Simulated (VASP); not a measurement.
A run of VASP 6.6.1 is set up as follows.

Contents of INCAR:

```
SYSTEM = NbSb
PREC     = Accurate       ! precision mode
ENCUT    = 500            ! plane-wave cutoff, eV
EDIFF    = 1E-6           ! SCF threshold, eV
ISMEAR   = 0              ! smearing method
SIGMA    = 0.05           ! smearing width, eV
LREAL    = .False.        ! projectors in reciprocal space
LASPH    = .True.         ! aspherical terms in the spheres
NELM     = 120            ! most SCF steps
ALGO     = Normal         ! electronic algorithm
ISIF     = 2              ! what is computed and relaxed
LWAVE    = .False.        ! write WAVECAR
LCHARG   = .False.        ! write CHGCAR
GGA      = PE             ! functional
NBANDS   = 16             ! bands
GGA_COMPAT= .False.
```

KPOINTS

```
Automatic mesh
0
Gamma
  10 10 10
  0 0 0
```

The input POSCAR:

```
NbSb
1.0
   -0.0177582016      3.1121324238      3.1238747452
    3.1388344639     -0.0339455316      3.1400620752
    3.1444544055      3.1339396954     -0.0395654732
Nb Sb
1 1
Direct
   -0.0051113709      0.0176538120     -0.0047522804
    0.2551113709      0.2323461880      0.2547522804
```

Potentials or basis: VASP PAW PBE potentials, release 64 (Nb_sv, Sb).

Command:

```console
$ cat potpaw_PBE.64/Nb_sv/POTCAR potpaw_PBE.64/Sb/POTCAR > POTCAR
$ mpirun -np 1 vasp_std > vasp.out
```

Problem. Predict the largest force.

Solution. 1.062 eV/Å.

Problem. Estimate the band gap on the k mesh.

Solution. Zero (bands 9 and 10 overlap by 0.35 eV).

Problem. Estimate the pressure.

Solution. 0.4 GPa.

Forces on the atoms (eV/Å):
```
Nb  -0.847  0.208 -0.605
Sb   0.847 -0.208  0.605
```

Caveat: the cell differs from its parent crystal (atoms moved at random and the cell strained at random); spin-orbit coupling is left out, which moves the levels of the heavy elements; forces of over 1 eV/Å act on the atoms, so gaps and moduli don't describe the material at rest.

The PBE single point behind this (2 atoms in its input) took 4.5 min on one MPI rank of Intel Xeon Platinum 8259CL (Skylake/Cascade Lake). The host was shared with other jobs.
